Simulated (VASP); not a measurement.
Crystal: CuO.

```
Cu O
1.0
     3.17550    0.00000    0.00000
     0.00000    3.17550    0.00000
     0.00000    0.00000    4.64953
Cu O
2 2
Direct
  0.00000 0.00000 0.00000
  0.50000 0.50000 0.00000
  0.50000 0.00000 0.26700
  0.00000 0.50000 0.73300
```

Base run:

* Program: VASP 6.6.1
* Functional: PBEsol
* Potentials or basis: VASP PAW PBE potentials, release 64 (Cu_sv_GW, O)
* Cutoff: 820 eV
* k mesh: 8 × 8 × 6
* Occupations: fermi-dirac, width 0.05 eV
* Spin: no spin polarisation
* Hubbard terms: Cu d U = 4.5 eV

Its results: band gap on the k mesh zero (bands 25 and 26 overlap by 1.21 eV); pressure 7.2 GPa; largest force 1.389 eV/Å.

Question: The run is repeated on the same cell with these changes: functional from PBEsol to PBE; hubbard terms from Cu d U = 4.5 eV to Cu d U = 5.3 eV. What comes out?

Answer: Band gap on the k mesh zero (bands 25 and 26 overlap by 1.28 eV); pressure 13.8 GPa; largest force 0.960 eV/Å.

Several settings changed at once.

Caveats: U without spin polarisation on a metal has little footing; the stress differs along the axes, from -15 to 18 GPa (at least some runs); the PAW data sets were made with another functional, which shifts forces and pressure a little (at least some runs); the stress differs along the axes, from -10 to 26 GPa (at least some runs).

Wall time of the runs with 4 atoms in the input: PBEsol+U single point, 3.8 min; PBE+U single point, 4.7 min. They ran on one MPI rank of Intel Xeon Platinum 8259CL (Skylake/Cascade Lake). Launch command: `mpirun -np 1 vasp_std > vasp.out`. Each time covers all that its run computed. The hosts were shared with other jobs, which can slow a run.
